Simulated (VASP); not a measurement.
# TePb (R-3m) in VASP: G0W0 quasiparticle levels with PBEsol

Aim: the G0W0 quasiparticle levels of TePb with PBEsol.

Everything below comes from runs of VASP 6.6.1. Logs are shortened: lines on timing, memory, paths and dates and some standing lists are left out, and cuts for length are marked.

## 1. The cell of the first run

It takes space group R-3m (No. 166, trigonal). Conventional cell: a = 4.488 Å, b = 4.488 Å, c = 11.343 Å, α = 90.00°, β = 90.00°, γ = 120.00°. Pb (site symmetry -3m) has 6 Te at 3.21 Å within 4.2 Å. Within 4.2 Å of Te (site symmetry -3m) lie 6 Pb at 3.21 Å.

## 2. G0W0 quasiparticle levels, PBEsol

Contents of POSCAR:

```
TePb
1.0
    0.0672254296      3.2408331728      3.2408331728
    3.2408331728      0.0672254296      3.2408331728
    3.2408331728      3.2408331728      0.0672254296
Pb Te
1 1
Direct
    0.0000000000      0.0000000000      0.0000000000
    0.5000000000      0.5000000000      0.5000000000
```

Contents of INCAR.step1:

```
ALGO = Normal
EDIFF = 1E-8
ENCUT = 500
GGA = PS
ISMEAR = 0
LASPH = T
LCHARG = F
LREAL = F
LWAVE = T
NELM = 100
PREC = Accurate
SIGMA = 0.01
```

Contents of INCAR.step2:

```
ALGO = Exact
EDIFF = 1E-8
ENCUT = 500
GGA = PS
ISMEAR = 0
ISTART = 1
LASPH = T
LCHARG = F
LOPTICS = T
LREAL = F
LWAVE = T
NBANDS = 372
NELM = 1
PREC = Accurate
SIGMA = 0.01
```

Contents of INCAR.step3:

```
ALGO = EVGW0
EDIFF = 1E-8
ENCUT = 500
ENCUTGW = 180.0
GGA = PS
ISMEAR = 0
ISTART = 1
LASPH = T
LCHARG = F
LREAL = F
LWAVE = F
NBANDS = 372
NBANDSGW = 19
NELMGW = 1
NOMEGA = 96
OMEGAMAX = 20
PREC = Accurate
PRECFOCK = Fast
SIGMA = 0.01
```

Contents of KPOINTS:

```
k-points
0
Gamma
  3 3 3
```

Potentials or basis: VASP PAW PBE potentials, release 64 (Pb_d_GW, Te_GW).

Launch:

```bash
> cat potpaw_PBE.64/Pb_d_GW/POTCAR potpaw_PBE.64/Te_GW/POTCAR > POTCAR
> cp INCAR.step1 INCAR
> mpirun -np 1 vasp_std > vasp.out
> cp INCAR.step2 INCAR
> mpirun -np 1 vasp_std > vasp.out
> cp INCAR.step3 INCAR
> mpirun -np 1 vasp_std > vasp.out
```

OUTCAR:

```text
EDIFF = 1E-8
   ENCUT = 500
   ENCUTGW = 180.0
   GGA = PS
   ISMEAR = 0
   ISTART = 1
   LASPH = T
   LREAL = F
   NELMGW = 1
   PREC = Accurate
   PRECFOCK = Fast

 ion  position               nearest neighbor table
   1  0.000  0.000  0.000-   2 3.21   2 3.21   2 3.21   2 3.21   2 3.21   2 3.21
   2  0.500  0.500  0.500-   1 3.21   1 3.21   1 3.21   1 3.21   1 3.21   1 3.21

  LATTYP: Found a trigonal (rhomboedric) cell.
 ALAT       =     4.5837232209
 COS(alpha) =     0.5206312459

  Lattice vectors:

 A1 = (   0.0672254296,   3.2408331728,   3.2408331728)
 A2 = (   3.2408331728,   0.0672254296,   3.2408331728)
 A3 = (   3.2408331728,   3.2408331728,   0.0672254296)

Analysis of symmetry for initial positions (statically):
=====================================================================
 Subroutine PRICEL returns:
 Original cell was already a primitive cell.

 Routine SETGRP: Setting up the symmetry group for a
 trigonal (rhombohedral) supercell.

 Subroutine GETGRP returns: Found 12 space group operations
 (whereof 12 operations were pure point group operations)
 out of a pool of 12 trial point group operations.

The static configuration has the point symmetry D_3d.

Analysis of symmetry for dynamics (positions and initial velocities):
=====================================================================
 Subroutine PRICEL returns:
 Original cell was already a primitive cell.

 Routine SETGRP: Setting up the symmetry group for a
 trigonal (rhombohedral) supercell.

 Subroutine GETGRP returns: Found 12 space group operations
 (whereof 12 operations were pure point group operations)
 out of a pool of 12 trial point group operations.

The dynamic configuration has the point symmetry D_3d.

 Subroutine INISYM returns: Found 12 space group operations
 (whereof 12 operations are pure point group operations),
 and found     1 'primitive' translations

----------------------------------------------------------------------------------------

                                     Primitive cell

  volume of cell :      65.9590

  direct lattice vectors                    reciprocal lattice vectors
[... 39 lines left out ...]

 Found      6 irreducible k-points:

 Following reciprocal coordinates:
            Coordinates               Weight
  0.000000  0.000000  0.000000      1.000000
  0.333333  0.000000  0.000000      6.000000
  0.333333  0.333333  0.000000      6.000000
 -0.333333  0.333333  0.000000      6.000000
  0.333333  0.333333  0.333333      2.000000
 -0.333333  0.333333  0.333333      6.000000
   k-points           NKPTS =      6   k-points in BZ     NKDIM =     27   number of bands    NBANDS=    372
   number of dos      NEDOS =    301   number of ions     NIONS =      2
   total plane-waves  NPLWV =  46656
   dimension x,y,z NGX =    36 NGY =   36 NGZ =   36
   dimension x,y,z NGXF=    72 NGYF=   72 NGZF=   72
   ions per type =               1   1
   NGX,Y,Z   is equivalent  to a cutoff of  13.06, 13.06, 13.06 a.u.
   NGXF,Y,Z  is equivalent  to a cutoff of  26.11, 26.11, 26.11 a.u.
 SYSTEM =  unknown system
   PREC   = accura    normal or accurate (medium, high low for compatibility)
   ISTART =      1    job   : 0-new  1-cont  2-samecut
   ICHARG =      0    charge: 1-file 2-atom 10-const
   ISPIN  =      1    spin polarized calculation?
   LNONCOLLINEAR =      F non collinear calculations
   LSORBIT =      F    spin-orbit coupling
   LASPH  =      T    aspherical Exc in radial PAW
   ENCUT  =  500.0 eV  36.75 Ry    6.06 a.u.   8.36  8.36  8.36*2*pi/ulx,y,z
   NELM   =     60;   NELMIN=  2; NELMDL=  0     # of ELM steps
   EDIFF  = 0.1E-07   stopping-criterion for ELM
   LREAL  =      F    real-space projection
   EDIFFG = 0.1E-06   stopping-criterion for IOM
   NSW    =      0    number of steps for IOM
   IBRION =     -1    ionic relax: 0-MD 1-quasi-New 2-CG
   NFREE  =      0    steps in history (QN), initial steepest desc. (CG)
   ISIF   =      0    stress and relaxation
   ISYM   =      3    0-nonsym 1-usesym 2-fastsym
   POTIM  = 0.5000    time-step for ionic-motion
   TEBEG  =    0.0;   TEEND  =   0.0 temperature during run
   PSTRESS=    0.0 pullay stress
   NELECT =      22.0000    total number of electrons
   NUPDOWN=      -1.0000    fix difference up-down
   EMIN   =  10.00;   EMAX   =-10.00  energy-range for DOS
   EFERMI =   0.00;   METHOD = LEGACY
   ISMEAR =     0;   SIGMA  =   0.01  broadening in eV -4-tet -1-fermi 0-gaus
   EFERMI_NEDOS =   21; number of points for ismear=-14 and -15
   IALGO  =     38    algorithm
   IMIX   =      4    mixing-type and parameters
     AMIX     =   0.40;   BMIX     =  1.00
     AMIX_MAG =   1.60;   BMIX_MAG =  1.00
  volume/ion in A,a.u.               =      32.98       222.56
  Fermi-wavevector in a.u.,A,eV,Ry     =   1.135336  2.145473 17.537734  1.288987
  Thomas-Fermi vector in A             =   2.272040
   LORBIT       =      0    0 simple, 1 ext, 2 COOP (PROOUT), +10 PAW based schemes
   GGA     = PS    functional components
   LHFCALC =     T    Hartree Fock is set to
   PRECFOCK=fast      Normal, Fast or Accurate (Low or Medium for compatibility)
   ENCUT4O =  -1.0   cutoff for four orbital integrals eV
   NKREDX  =     1    reduce k-point grid by
   NKREDY  =     1    reduce k-point grid by
   NKREDZ  =     1    reduce k-point grid by
   AEXX    =    1.0000 exact exchange contribution
   HFSCREEN=    0.0000 screening length (either q_TF or 0.3 A-1)
   HFSCREENC=   0.0000 screening length for correlation (either q_TF or 0.3 A-1)
   ENCUTFOCK=  -1.0 apply spherical cutoff to Coloumb kernel
   IVDW    =     0    specifies the selected vdW correction
   LEPSILON=     F    determine dielectric tensor
   LRPA    =     F    only Hartree local field effects (RPA)
   LRPAFORCE           =     F    calculate RPA forces
   ENCUTGW             = 180.0    cutoff for response function in eV
   ENCUTGWSOFT         = 144.0    soft cutoff for Coulomb kernel in GW response function in eV
   ENCUTLF             =  -1.0    cutoff for local field effects
   NELMGW              =     1    number of iterations in solving QP/BSE equation
   NELMHF              =     1    number of iterations in the inner HF iteration
   NKREDLFX            =     1    NKREDLFY  =   1   NKREDLFZ  =   1
 non-spin polarized calculation
 Gauss-broadening in eV      SIGMA  =   0.01
  energy-cutoff  :      500.00
  volume of cell :       65.96
 maximum number of plane-waves:      1687
 NGX is ok and might be reduce to    36
   NGX = 17   NGY = 17   NGZ = 17
 maximum number of plane-waves:       365

 QP shifts <psi_nk| G(iteration)W_0 |psi_nk>: iteration 1
 for sc-GW calculations column KS-energies equals QP-energies in previous step
 and V_xc(KS)=  KS-energies - (<T + V_ion + V_H > + <T+V_H+V_ion>^1  + <V_x>^1)

 k-point   1 :       0.0000    0.0000    0.0000
  band No.  KS-energies  QP-energies   sigma(KS)   V_xc(KS)     V^pw_x(r,r')   Z            occupation Imag(sigma)

      1    -135.2382    -157.1664     -27.7351       5.3796     -36.1562       0.6622       2.0000       0.5861
      2     -12.4984     -19.3714     -20.0621      -9.9293     -25.2960       0.6783       2.0000       0.2261
      3     -12.4984     -19.3714     -20.0621      -9.9293     -25.2960       0.6783       2.0000       0.2261
      4     -12.4840     -19.2807     -20.0465      -9.8985     -25.2284       0.6698       2.0000       0.2010
      5     -12.4840     -19.2807     -20.0465      -9.8985     -25.2284       0.6698       2.0000       0.2010
      6     -12.4840     -19.2807     -20.0465      -9.8985     -25.2284       0.6698       2.0000       0.2010
[... 113 lines left out ...]
      5     -12.4661     -19.3494     -20.0701      -9.9010     -25.2443       0.6769       2.0000       0.2003
      6     -12.4632     -19.3957     -20.0862      -9.9030     -25.2562       0.6808       2.0000       0.1963
[... 11 lines left out ...]
     18      14.5280      14.3706      -9.2567      -9.0454      -3.6204       0.7448       0.0000      -0.4456
     19      17.3794      17.2629      -9.3662      -9.2085      -3.1876       0.7388       0.0000      -0.7675
```

OUTCAR.step1:

```text
EDIFF = 1E-8
   ENCUT = 500
   GGA = PS
   ISMEAR = 0
   LASPH = T
[... 309 lines left out ...]
 -----------------------------------------------------------------------------------
      0.00000      0.00000      0.00000         0.000000      0.000000      0.000000
      3.27445      3.27445      3.27445        -0.000000     -0.000000     -0.000000
 -----------------------------------------------------------------------------------
    total drift:                               -0.000000      0.000000      0.000000

  FREE ENERGIE OF THE ION-ELECTRON SYSTEM (eV)
  ---------------------------------------------------
  free  energy   TOTEN  =        -8.3069733009 eV

  energy  without entropy=       -8.3069733009  energy(sigma->0) =       -8.30697330
```

OUTCAR.step2:

```text
EDIFF = 1E-8
   ENCUT = 500
   GGA = PS
   ISMEAR = 0
[... 692 lines left out ...]
  --------------------------------------------------------------------------------------------------------------
     0.00000    14.29994    14.29994    14.29994    -0.20989    -0.20989    -0.20989
     3.73982    -6.27256    -6.27256    -6.27256     0.05566     0.05566     0.05566
     7.47964    -0.63276    -0.63276    -0.63276    -0.54477    -0.54477    -0.54477
    11.21946     0.02055     0.02055     0.02055     0.01548     0.01548     0.01548
    14.95928     0.39097     0.39097     0.39097     0.01432     0.01432     0.01432
    18.69910     0.49173     0.49173     0.49173    -0.00205    -0.00205    -0.00205
[... 92 lines left out ...]
   366.50234     0.99548     0.99548     0.99548     0.00002     0.00002     0.00002
   370.24216     0.99558     0.99558     0.99558     0.00002     0.00002     0.00002
```

Wall time 11 min (1 thread of Intel Xeon 6975P-C (Granite Rapids), shared host); peak memory 0.85 GiB.

Results:

| Item | Value |
| --- | --- |
| Quasiparticle gap | 2.06 eV |
| Least direct quasiparticle gap | 2.16 eV |
| Band gap of the starting levels on the mesh | 1.64 eV |
| Least direct gap of the starting levels on the mesh | 1.74 eV |

Caveat: the k points lie up to 0.57 Å⁻¹ apart; bands, screening cutoff and mesh are small and nothing is extrapolated, so the quasiparticle values aren't converged; spin-orbit coupling is left out, which moves the levels of the heavy elements.
